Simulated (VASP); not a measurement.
A run of VASP 6.6.1:

The input INCAR:

```
PREC = Accurate ; ENCUT = 520
EDIFF = 1E-6 ; ISMEAR = 0
SIGMA = 0.1 ; LREAL = Auto
LASPH = T ; NELM = 60
ALGO = Normal ; ISIF = 2
LWAVE = F ; LCHARG = F
NBANDS = 44
```

File KPOINTS:

```
regular mesh
0
Gamma
  2 3 1
```

The input POSCAR:

```
TiAl16
1.0
    8.1000000000      0.0000000000      0.0000000000
    0.0000000000      5.7275650000      0.0000000000
    0.0000000000      0.0000000000     16.2956740000
Al Ti
16 1
Direct
    0.2500000000      0.2499999564      0.0613659797
    0.7500000000      0.2499999564      0.0613659797
    0.2500000000      0.7500000436      0.0613659797
    0.7500000000      0.7500000436      0.0613659797
   -0.0042887654      0.0022452822      0.1332376310
    0.5042296296      0.0021953483      0.1332332741
    0.0058696296      0.5111233133      0.1410943174
    0.4939891358      0.5110606340      0.1411389305
    0.2498585185      0.2642271192      0.2176788760
    0.7498308642      0.2560252044      0.2248372175
    0.2498032099      0.7842149325      0.2266755582
    0.7498427160      0.7236811804      0.2284818044
   -0.0256449383     -0.0108152417      0.2995305380
    0.5252746914     -0.0108012742      0.2994941480
    0.0323391358      0.4813088983      0.3128694155
    0.4671503704      0.4813824025      0.3129390659
    0.2497824691      1.1045407603      0.3637950784
```

Potentials or basis: VASP PAW LDA potentials, release 64 (Al, Ti_sv).

Launch:

```sh
$ cat potpaw_LDA.64/Al/POTCAR potpaw_LDA.64/Ti_sv/POTCAR > POTCAR
$ mpirun -np 1 vasp_std > vasp.out
```

Hardware: 1 thread of Intel(R) Xeon(R) 6975P-C (Granite Rapids), on a shared host.

Estimate the wall time of this run.

Wall time 3.1 min on 1 thread of Intel(R) Xeon(R) 6975P-C (Granite Rapids) (shared host), peak memory 0.55 GiB. Counts: scf iterations 24, k points 4.
